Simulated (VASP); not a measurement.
Si11C5 (an interface model), 48 atoms in the cell. The cell holds layers of an interface, 48 atoms: a = 5.470 Å, b = 8.649 Å, c = 16.257 Å, α = 90.00°, β = 90.00°, γ = 108.43°. 

| Item | Value |
| --- | --- |
| Program | VASP 6.6.1 |
| Task | single point |
| Functional | PBE |
| Potentials or basis | VASP PAW PBE potentials, release 64 (Si, C) |
| Cutoff | 520 eV |
| k mesh | 5 × 4 × 2 |
| Occupations | gaussian, width 0.05 eV |
| Spin | no spin polarisation |
| Dipole correction | no |
| Further INCAR settings | LREAL = Auto; ALGO = Normal; EDIFF = 1e-07; NBANDS = 126 |

Potentials or basis: VASP PAW PBE potentials, release 64 (Si, C).

Command:

```console
$ cat potpaw_PBE.64/Si/POTCAR potpaw_PBE.64/C/POTCAR > POTCAR
$ mpirun -np 1 vasp_std > vasp.out
```

Hardware: 1 × NVIDIA H100 80GB with 1 thread of AMD EPYC 7R13 Processor (Zen 3) (shared host).

**Question.** Estimate the wall time of this run.

**Answer.** It took 11 min on 1 × NVIDIA H100 80GB with 1 thread of AMD EPYC 7R13 Processor (Zen 3), with other jobs on the host, peak memory 2.3 GiB. Counts: scf iterations 20, k points 22.
